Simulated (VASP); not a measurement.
# Zr5Si9O12 (an interface model) in VASP: further runs

Runs on Zr5Si9O12 (an interface model). Level: LDA. Tasks: single point.

Everything below comes from runs of VASP 6.6.1. Logs are shortened: lines on timing, memory, paths and dates and some standing lists are left out, and cuts for length are marked.

### 1 The cell of the first run

The cell holds layers of an interface, 26 atoms: a = 3.820 Å, b = 3.820 Å, c = 25.212 Å, α = 90.00°, β = 90.00°, γ = 90.00°.

### 2 Single point, LDA

The input, INCAR:

```
PREC = Accurate
ENCUT = 520
EDIFF = 1E-6
ISMEAR = 0
SIGMA = 0.05
LREAL = F
LASPH = T
NELM = 120
ALGO = Normal
ISIF = 2
LWAVE = F
LCHARG = F
GGA = CA
NBANDS = 103
GGA_COMPAT = F
```

The input, KPOINTS:

```
regular mesh
0
Gamma
  5 5 1
```

The input, POSCAR:

```
Zr5Si9O12
1.0
    3.8196840089      0.0000000000      0.0000000000
    0.0000000000      3.8196840089      0.0000000000
    0.0000000000      0.0000000000     25.2123370369
Si O Zr
9 12 5
Direct
    0.0000000000      0.0000000000      0.0000000000
    0.0000000000      0.5000000000      0.0535635481
    0.5000000000      0.5000000000      0.1071270963
    0.5000000000      1.0000000000      0.1606906444
    0.0000000000      0.0000000000      0.2142541926
    0.0000000000      0.5000000000      0.2678177407
    0.5000000000      0.5000000000      0.3213812889
    0.5000000000      0.0000000000      0.3749448370
    0.0000000000      0.0000000000      0.4285083852
    0.0000000000      0.5000000000      0.4661883511
    0.5000000000      0.0000000000      0.4661883511
    0.5000000000      0.0000000000      0.5654146877
    0.0000000000      0.5000000000      0.5654146877
    0.0000000000      0.5000000000      0.6646410243
    0.5000000000      0.0000000000      0.6646410243
    0.5000000000      0.0000000000      0.7638673609
    0.0000000000      0.5000000000      0.7638673609
    0.0000000000      0.5000000000      0.8630936975
    0.5000000000      0.0000000000      0.8630936975
    0.5000000000      0.0000000000      0.9623200341
    0.0000000000      0.5000000000      0.9623200341
    0.5000000000      0.5000000000      0.5158015194
    0.0000000000      0.0000000000      0.6150278560
    0.5000000000      0.5000000000      0.7142541926
    0.0000000000      0.0000000000      0.8134805292
    0.5000000000      0.5000000000      0.9127068658
```

Potentials or basis: VASP PAW LDA potentials, release 64 (Si, O, Zr_sv).

Run with:

```
$ cat potpaw_LDA.64/Si/POTCAR potpaw_LDA.64/O/POTCAR potpaw_LDA.64/Zr_sv/POTCAR > POTCAR
$ mpirun -np 1 vasp_std > vasp.out
```

OUTCAR:

```text
PREC = Accurate
   ENCUT = 520
   EDIFF = 1E-6
   ISMEAR = 0
   LREAL = F
   LASPH = T
   NELM = 120
   ISIF = 2
   GGA = CA

 ion  position               nearest neighbor table
   1  0.000  0.000  0.000-  20 2.13  21 2.13  21 2.13  20 2.13   2 2.34   2 2.34  26 3.48  26 3.48
                            26 3.48  26 3.48
   2  0.000  0.500  0.054-  21 2.30   1 2.34   1 2.34   3 2.34   3 2.34
   3  0.500  0.500  0.107-   4 2.34   4 2.34   2 2.34   2 2.34
   4  0.500  0.000  0.161-   3 2.34   3 2.34   5 2.34   5 2.34
   5  0.000  0.000  0.214-   6 2.34   6 2.34   4 2.34   4 2.34
   6  0.000  0.500  0.268-   5 2.34   5 2.34   7 2.34   7 2.34
   7  0.500  0.500  0.321-   8 2.34   8 2.34   6 2.34   6 2.34
   8  0.500  0.000  0.375-  11 2.30   7 2.34   7 2.34   9 2.34   9 2.34
   9  0.000  0.000  0.429-  10 2.13  11 2.13  10 2.13  11 2.13   8 2.34   8 2.34  22 3.48  22 3.48
                            22 3.48  22 3.48
  10  0.000  0.500  0.466-   9 2.13   9 2.13  22 2.28  22 2.28
  11  0.500  0.000  0.466-   9 2.13   9 2.13  22 2.28  22 2.28   8 2.30
  12  0.500  0.000  0.565-  22 2.28  23 2.28  22 2.28  23 2.28
  13  0.000  0.500  0.565-  22 2.28  23 2.28  23 2.28  22 2.28
  14  0.000  0.500  0.665-  24 2.28  24 2.28  23 2.28  23 2.28
  15  0.500  0.000  0.665-  24 2.28  24 2.28  23 2.28  23 2.28
  16  0.500  0.000  0.764-  24 2.28  25 2.28  24 2.28  25 2.28
  17  0.000  0.500  0.764-  24 2.28  25 2.28  25 2.28  24 2.28
  18  0.000  0.500  0.863-  25 2.28  26 2.28  25 2.28  26 2.28
  19  0.500  0.000  0.863-  25 2.28  26 2.28  26 2.28  25 2.28
  20  0.500  0.000  0.962-   1 2.13   1 2.13  26 2.28  26 2.28
  21  0.000  0.500  0.962-   1 2.13   1 2.13  26 2.28  26 2.28   2 2.30
  22  0.500  0.500  0.516-  10 2.28  11 2.28  12 2.28  13 2.28  11 2.28  12 2.28  10 2.28  13 2.28
                             9 3.48   9 3.48   9 3.48   9 3.48  23 3.68  23 3.68  23 3.68  23 3.68
  23  0.000  0.000  0.615-  12 2.28  13 2.28  13 2.28  12 2.28  14 2.28  14 2.28  15 2.28  15 2.28
                            22 3.68  22 3.68  22 3.68  22 3.68  24 3.68  24 3.68  24 3.68  24 3.68
  24  0.500  0.500  0.714-  14 2.28  15 2.28  16 2.28  17 2.28  15 2.28  16 2.28  14 2.28  17 2.28
                            25 3.68  25 3.68  25 3.68  25 3.68  23 3.68  23 3.68  23 3.68  23 3.68
  25  0.000  0.000  0.813-  16 2.28  17 2.28  18 2.28  19 2.28  17 2.28  18 2.28  16 2.28  19 2.28
                            24 3.68  26 3.68  24 3.68  26 3.68  24 3.68  26 3.68  24 3.68  26 3.68
  26  0.500  0.500  0.913-  18 2.28  19 2.28  19 2.28  18 2.28  20 2.28  20 2.28  21 2.28  21 2.28
                             1 3.48   1 3.48   1 3.48   1 3.48  25 3.68  25 3.68  25 3.68  25 3.68

  LATTYP: Found a simple tetragonal cell.
 ALAT       =     3.8196840089
 C/A-ratio  =     6.6006342352

  Lattice vectors:

 A1 = (   3.8196840089,   0.0000000000,   0.0000000000)
 A2 = (   0.0000000000,   3.8196840089,   0.0000000000)
 A3 = (   0.0000000000,   0.0000000000,  25.2123370369)

Analysis of symmetry for initial positions (statically):
=====================================================================
 Subroutine PRICEL returns:
 Original cell was already a primitive cell.

 Routine SETGRP: Setting up the symmetry group for a
 simple tetragonal supercell.

 Subroutine GETGRP returns: Found  8 space group operations
 (whereof  4 operations were pure point group operations)
 out of a pool of 16 trial point group operations.

The static configuration has the point symmetry C_2v.
 The point group associated with its full space group is D_2d.

Analysis of symmetry for dynamics (positions and initial velocities):
=====================================================================
 Subroutine PRICEL returns:
 Original cell was already a primitive cell.

 Routine SETGRP: Setting up the symmetry group for a
 simple tetragonal supercell.

 Subroutine GETGRP returns: Found  8 space group operations
 (whereof  4 operations were pure point group operations)
 out of a pool of 16 trial point group operations.

The dynamic configuration has the point symmetry C_2v.
 The point group associated with its full space group is D_2d.

 Subroutine INISYM returns: Found  8 space group operations
 (whereof  4 operations are pure point group operations),
 and found     1 'primitive' translations

----------------------------------------------------------------------------------------

                                     Primitive cell

  volume of cell :     367.8476

  direct lattice vectors                    reciprocal lattice vectors
     3.819684009  0.000000000  0.000000000     0.261801761  0.000000000  0.000000000
     0.000000000  3.819684009  0.000000000     0.000000000  0.261801761  0.000000000
     0.000000000  0.000000000 25.212337037     0.000000000  0.000000000  0.039663122

  length of vectors
     3.819684009  3.819684009 25.212337037     0.261801761  0.261801761  0.039663122

  position of ions in fractional coordinates (direct lattice)
     0.000000000  0.000000000  0.000000000
     0.000000000  0.500000000  0.053563548
     0.500000000  0.500000000  0.107127096
     0.500000000  0.000000000  0.160690644
     0.000000000  0.000000000  0.214254193
     0.000000000  0.500000000  0.267817741
[... 18 lines left out ...]
     0.000000000  0.000000000  0.813480529
     0.500000000  0.500000000  0.912706866

  ion indices of the primitive-cell ions
   primitive index   ion index
                 1           1
                 2           2
                 3           3
                 4           4
                 5           5
                 6           6
[... 18 lines left out ...]
                25          25
                26          26

----------------------------------------------------------------------------------------

 KPOINTS: regular mesh

Automatic generation of k-mesh.
 Grid dimensions read from file:
 generate k-points for:    5    5    1

 Generating k-lattice:

  Cartesian coordinates                     Fractional coordinates (reciprocal lattice)
     0.052360352  0.000000000  0.000000000     0.200000000  0.000000000  0.000000000
     0.000000000  0.052360352  0.000000000     0.000000000  0.200000000  0.000000000
     0.000000000  0.000000000  0.039663122     0.000000000  0.000000000  1.000000000

  Length of vectors
     0.052360352  0.052360352  0.039663122

  Shift w.r.t. Gamma in fractional coordinates (k-lattice)
     0.000000000  0.000000000  0.000000000

 Subroutine IBZKPT returns following result:
 ===========================================

 Found      6 irreducible k-points:

 Following reciprocal coordinates:
            Coordinates               Weight
  0.000000  0.000000  0.000000      1.000000
  0.200000  0.000000  0.000000      4.000000
  0.400000  0.000000  0.000000      4.000000
  0.200000  0.200000  0.000000      4.000000
  0.400000  0.200000  0.000000      8.000000
  0.400000  0.400000  0.000000      4.000000
   k-points           NKPTS =      6   k-points in BZ     NKDIM =      6   number of bands    NBANDS=    103
   number of dos      NEDOS =    301   number of ions     NIONS =     26
   total plane-waves  NPLWV = 150528
   dimension x,y,z NGX =    28 NGY =   28 NGZ =  192
   dimension x,y,z NGXF=    56 NGYF=   56 NGZF=  384
   ions per type =               9  12   5
   NGX,Y,Z   is equivalent  to a cutoff of  12.19, 12.19, 12.66 a.u.
   NGXF,Y,Z  is equivalent  to a cutoff of  24.37, 24.37, 25.32 a.u.
 SYSTEM =  unknown system
   PREC   = accura    normal or accurate (medium, high low for compatibility)
   ISTART =      0    job   : 0-new  1-cont  2-samecut
   ICHARG =      2    charge: 1-file 2-atom 10-const
   ISPIN  =      1    spin polarized calculation?
   LNONCOLLINEAR =      F non collinear calculations
   LSORBIT =      F    spin-orbit coupling
   LASPH  =      T    aspherical Exc in radial PAW
   ENCUT  =  520.0 eV  38.22 Ry    6.18 a.u.   7.10  7.10 46.88*2*pi/ulx,y,z
   NELM   =    120;   NELMIN=  2; NELMDL= -5     # of ELM steps
   EDIFF  = 0.1E-05   stopping-criterion for ELM
   LREAL  =      F    real-space projection
   EDIFFG = 0.1E-04   stopping-criterion for IOM
   NSW    =      0    number of steps for IOM
   IBRION =     -1    ionic relax: 0-MD 1-quasi-New 2-CG
   NFREE  =      0    steps in history (QN), initial steepest desc. (CG)
   ISIF   =      2    stress and relaxation
   ISYM   =      2    0-nonsym 1-usesym 2-fastsym
   POTIM  = 0.5000    time-step for ionic-motion
   TEBEG  =    0.0;   TEEND  =   0.0 temperature during run
   PSTRESS=    0.0 pullay stress
   NELECT =     168.0000    total number of electrons
   NUPDOWN=      -1.0000    fix difference up-down
   EMIN   =  10.00;   EMAX   =-10.00  energy-range for DOS
   EFERMI =   0.00;   METHOD = LEGACY
   ISMEAR =     0;   SIGMA  =   0.05  broadening in eV -4-tet -1-fermi 0-gaus
   EFERMI_NEDOS =   21; number of points for ismear=-14 and -15
   IALGO  =     38    algorithm
   IMIX   =      4    mixing-type and parameters
     AMIX     =   0.40;   BMIX     =  1.00
     AMIX_MAG =   1.60;   BMIX_MAG =  1.00
  volume/ion in A,a.u.               =      14.15        95.48
  Fermi-wavevector in a.u.,A,eV,Ry     =   1.260730  2.382433 21.625630  1.589439
  Thomas-Fermi vector in A             =   2.394224
   LORBIT       =      0    0 simple, 1 ext, 2 COOP (PROOUT), +10 PAW based schemes
   GGA     = CA    functional components
   LHFCALC =     F    Hartree Fock is set to
   AEXX    =    0.0000 exact exchange contribution
   IVDW    =     0    specifies the selected vdW correction
   LEPSILON=     F    determine dielectric tensor
   LRPA    =     F    only Hartree local field effects (RPA)
 non-spin polarized calculation
 Gauss-broadening in eV      SIGMA  =   0.05
  energy-cutoff  :      520.00
  volume of cell :      367.85
 maximum number of plane-waves:      9944
   NGX = 15   NGY = 15   NGZ = 93

 number of electron     167.9999949 magnetization

 Free energy of the ion-electron system (eV)
  ---------------------------------------------------
  ext. energy  EPLUGINS =         0.00000000
  ---------------------------------------------------
  free energy    TOTEN  =      -220.75169336 eV

  energy without entropy =     -220.74858100  energy(sigma->0) =     -220.75013718

 E-fermi :   7.2016     XC(G=0): -10.8809

 val. band max:        7.1941991520   @ k =   0.0000   0.0000   0.0000
 cond. band min:       7.6333399528   @ k =   0.0000   0.0000   0.0000
 fundamental gap:      0.4391408008
 Fermi energy:         7.2015836831

 k-point     1 :       0.0000    0.0000    0.0000
  band No.  band energies     occupation
      1     -43.2975      2.00000
      2     -43.2851      2.00000
      3     -43.2682      2.00000
      4     -43.2361      2.00000
      5     -43.2358      2.00000
      6     -21.7075      2.00000
[... 88 lines left out ...]
     95       8.5716      0.00000
     96       8.5836      0.00000

 k-point     2 :       0.2000    0.0000    0.0000
  band No.  band energies     occupation
      1     -43.2919      2.00000
      2     -43.2819      2.00000
      3     -43.2679      2.00000
      4     -43.2344      2.00000
      5     -43.2342      2.00000
      6     -21.6663      2.00000
[... 385 lines left out ...]
     95       8.9486      0.00000
     96       9.2520      0.00000

 k-point     6 :       0.4000    0.4000    0.0000
  band No.  band energies     occupation
      1     -43.2706      2.00000
      2     -43.2699      2.00000
      3     -43.2668      2.00000
      4     -43.2253      2.00000
      5     -43.2253      2.00000
      6     -21.6779      2.00000
[... 88 lines left out ...]
     95       9.0268      0.00000
     96       9.0341      0.00000
 [bands above 96 left out]

------------------------ aborting loop because EDIFF is reached ----------------------------------------

  FORCE on cell =-STRESS in cart. coord.  units (eV):
  Direction    XX          YY          ZZ          XY          YZ          ZX
  --------------------------------------------------------------------------------------
  -------------------------------------------------------------------------------------
  Total      -48.0983281    -48.0983281     -5.6733167      0.0000000      0.0000000      0.0000000
  in kB     -209.4944809   -209.4944809    -24.7103920      0.0000000      0.0000000      0.0000000
  external PRESSURE =    -147.8997846 kB  Pullay stress =       0.0000000 kB

 VOLUME and BASIS-vectors are now :
 -----------------------------------------------------------------------------
  energy-cutoff  :      520.00
  volume of cell :      367.85
      direct lattice vectors                 reciprocal lattice vectors
     3.819684009  0.000000000  0.000000000     0.261801761  0.000000000  0.000000000
     0.000000000  3.819684009  0.000000000     0.000000000  0.261801761  0.000000000
     0.000000000  0.000000000 25.212337037     0.000000000  0.000000000  0.039663122

 POSITION                                       TOTAL-FORCE (eV/Angst)
 -----------------------------------------------------------------------------------
      0.00000      0.00000      0.00000         0.000000      0.000000     -0.390004
      0.00000      1.90984      1.35046         0.000000      0.000000      0.537096
      1.90984      1.90984      2.70092         0.000000      0.000000      0.157612
      1.90984      0.00000      4.05139         0.000000      0.000000     -0.000128
      0.00000      0.00000      5.40185         0.000000      0.000000     -0.000000
      0.00000      1.90984      6.75231         0.000000      0.000000      0.000128
[... 18 lines left out ...]
      0.00000      0.00000     20.50975         0.000000      0.000000     -0.025916
      1.90984      1.90984     23.01147         0.000000      0.000000     -0.484775
 -----------------------------------------------------------------------------------
    total drift:                                0.000000      0.000000      0.000050

  FREE ENERGIE OF THE ION-ELECTRON SYSTEM (eV)
  ---------------------------------------------------
  free  energy   TOTEN  =      -220.7516933593 eV

  energy  without entropy=     -220.7485809979  energy(sigma->0) =     -220.75013718
```

Wall time 7 min (1 thread of Oxide Virtual Turin-like, shared host); peak memory 0.36 GiB.

Results:

```yaml
Free_energy: -220.7517 eV
Pressure: -14.8 GPa
Largest_force: 1.887 eV/Å
Band_gap_on_the_k_mesh: zero (filled and empty bands touch)
```

Forces in eV/Å, atoms in the order of the input:
```
Si   0.000  0.000 -0.390
Si   0.000  0.000  0.537
Si   0.000  0.000  0.158
Si   0.000  0.000  0.000
Si   0.000  0.000  0.000
Si   0.000  0.000  0.000
Si   0.000  0.000 -0.158
Si   0.000  0.000 -0.537
Si   0.000  0.000  0.390
O    0.000  0.000 -1.388
O    0.000  0.000  1.887
O    0.000  0.000  0.166
O    0.000  0.000 -0.192
O    0.000  0.000 -0.027
O    0.000  0.000  0.022
O    0.000  0.000  0.027
O    0.000  0.000 -0.022
O    0.000  0.000 -0.166
O    0.000  0.000  0.192
O    0.000  0.000  1.388
O    0.000  0.000 -1.887
Zr   0.000  0.000  0.485
Zr   0.000  0.000  0.026
Zr   0.000  0.000  0.000
Zr   0.000  0.000 -0.026
Zr   0.000  0.000 -0.485
```

Levels at points of the mesh, in eV from the Fermi level:
```tsv
k point	band 81	band 82	band 83	band 84	band 85	band 86	band 87	band 88
(0.00, 0.00, 0.00)	-1.05	-1.05	-0.04	-0.01	-0.01	0.43	0.45	0.65
```

### 3 Single point, LDA

This run uses another cell than the first one, of 14.26 Å³/atom.

The input, INCAR:

```
PREC = Accurate
ENCUT = 520
EDIFF = 1E-6
ISMEAR = 0
SIGMA = 0.05
LREAL = False
LASPH = True
NELM = 120
ALGO = Normal
ISIF = 2
LWAVE = False
LCHARG = False
NBANDS = 103
GGA_COMPAT = False
```

KPOINTS is that of step 2.

The input, POSCAR:

```
Zr5Si9O12
1.0
    3.8196840089      0.0000000000      0.0000000000
    0.0000000000      3.8196840089      0.0000000000
    0.0000000000      0.0000000000     25.4120539515
Si O Zr
9 12 5
Direct
    0.0000000000      0.0000000000      0.0022829500
    0.0000000000      0.5000000000      0.0556121578
    0.5000000000      0.5000000000      0.1084488594
    0.5000000000      1.0000000000      0.1613559121
    0.0000000000      0.0000000000      0.2142541926
    0.0000000000      0.5000000000      0.2671524731
    0.5000000000      0.5000000000      0.3200595258
    0.5000000000      0.0000000000      0.3728962274
    0.0000000000      0.0000000000      0.4262254352
    0.0000000000      0.5000000000      0.4505465603
    0.5000000000      0.0000000000      0.4814453657
    0.5000000000      0.0000000000      0.5793133114
    0.0000000000      0.5000000000      0.5523053727
    0.0000000000      0.5000000000      0.6519945226
    0.5000000000      0.0000000000      0.6776596476
    0.5000000000      0.0000000000      0.7765138626
    0.0000000000      0.5000000000      0.7508487376
    0.0000000000      0.5000000000      0.8491950738
    0.5000000000      0.0000000000      0.8762030125
    0.5000000000      0.0000000000      0.9779618249
    0.0000000000      0.5000000000      0.9470630195
    0.5000000000      0.5000000000      0.5165332927
    0.0000000000      0.0000000000      0.6154901663
    0.5000000000      0.5000000000      0.7142541926
    0.0000000000      0.0000000000      0.8130182189
    0.5000000000      0.5000000000      0.9119750924
```

Potentials or basis: VASP PAW LDA potentials, release 64 (Si, O, Zr_sv).

Run with:

```
$ cat potpaw_LDA.64/Si/POTCAR potpaw_LDA.64/O/POTCAR potpaw_LDA.64/Zr_sv/POTCAR > POTCAR
$ mpirun -np 1 vasp_std > vasp.out
```

Wall time 9.2 min (1 thread of Oxide Virtual Turin-like, shared host); peak memory 0.36 GiB.

It converged, with:

```yaml
Free_energy: -222.8994 eV
Pressure: -13.8 GPa
Largest_force: 0.034 eV/Å
Band_gap_on_the_k_mesh: 0.32 eV
```

Forces on the atoms (eV/Å):
```
Si   0.000  0.000  0.022
Si   0.000  0.000  0.009
Si   0.000  0.000 -0.001
Si   0.000  0.000  0.000
Si   0.000  0.000  0.000
Si   0.000  0.000  0.000
Si   0.000  0.000  0.001
Si   0.000  0.000 -0.009
Si   0.000  0.000 -0.022
O    0.000  0.000  0.013
O    0.000  0.000 -0.034
O    0.000  0.000 -0.028
O    0.000  0.000  0.025
O    0.000  0.000  0.025
O    0.000  0.000 -0.025
O    0.000  0.000 -0.025
O    0.000  0.000  0.025
O    0.000  0.000  0.028
O    0.000  0.000 -0.025
O    0.000  0.000 -0.013
O    0.000  0.000  0.034
Zr   0.000  0.000  0.003
Zr   0.000  0.000  0.001
Zr   0.000  0.000  0.000
Zr   0.000  0.000 -0.001
Zr   0.000  0.000 -0.003
```

Stress tensor (GPa, compression positive):
```
-20.83   0.00   0.00
  0.00 -20.83   0.00
  0.00   0.00   0.22
```

Levels at points of the mesh, in eV from the valence-band top:
| k point | band 81 | band 82 | band 83 | band 84 | band 85 | band 86 | band 87 | band 88 |
| --- | --- | --- | --- | --- | --- | --- | --- | --- |
| (0.00, 0.00, 0.00) | -0.92 | -0.92 | 0.00 | 0.00 | 0.32 | 0.73 | 0.81 | 0.85 |

The gap in the log of VASP goes by the Fermi energy; the results here count the filled bands.